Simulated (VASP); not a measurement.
Write the native input for VASP 6.6.1 that does the following.

- Task: single point
- Functional: PBEsol
- Potentials or basis: VASP PAW PBE potentials, release 64 (Co, O)
- Cutoff: 520 eV
- k mesh: 11 × 11 × 11
- Occupations: fermi-dirac, width 0.05 eV
- Spin: no spin polarisation
- Dipole correction: no
- Further INCAR settings: ALGO = Normal; EDIFF = 1e-07; NBANDS = 14

The structure of CoO lies in POSCAR:

```
CoO
1.0
    1.5054695445      0.8691832468      2.4399269062
   -1.5054695445      0.8691832468      2.4399269062
    0.0000000000     -1.7383664936      2.4399269062
Co O
1 1
Direct
    0.0000000000      0.0000000000      0.0000000000
    0.5000000000      0.5000000000      0.5000000000
```

One way to write it, as run:

INCAR

```
SYSTEM = CoO
PREC     = Accurate       ! precision mode
ENCUT    = 520            ! plane-wave cutoff, eV
EDIFF    = 1E-7           ! SCF threshold, eV
ISMEAR   = -1             ! smearing method
SIGMA    = 0.05           ! smearing width, eV
LREAL    = .False.        ! projectors in reciprocal space
LASPH    = .True.         ! aspherical terms in the spheres
NELM     = 80             ! most SCF steps
ALGO     = Normal         ! electronic algorithm
ISIF     = 2              ! what is computed and relaxed
LWAVE    = .False.        ! write WAVECAR
LCHARG   = .False.        ! write CHGCAR
GGA      = PS             ! functional
NBANDS   = 14             ! bands
```

KPOINTS

```
Automatic mesh
0
Gamma
  11 11 11
  0 0 0
```

Potentials or basis: VASP PAW PBE potentials, release 64 (Co, O).

Run with:

```bash
$ cat potpaw_PBE.64/Co/POTCAR potpaw_PBE.64/O/POTCAR > POTCAR
$ mpirun -np 1 vasp_std > vasp.out
```

Results of the run:

The pressure is -27.1 GPa and the band gap on the k mesh is zero (an odd number of electrons rules out a gap without spin polarisation).

Caveat: the cell stands under tension; the PAW data sets were made with another functional, which shifts forces and pressure a little; an odd number of electrons without spin polarisation forces a metal; a magnetic or distorted state may lie lower; the run has no spin polarisation; semilocal functionals often make such compounds metallic where correlation or magnetic order opens a gap, which also shifts bond lengths.

It took 29 s on 1 thread of AMD EPYC 9R45 (Zen 5), on a shared host, peak memory 0.13 GiB.
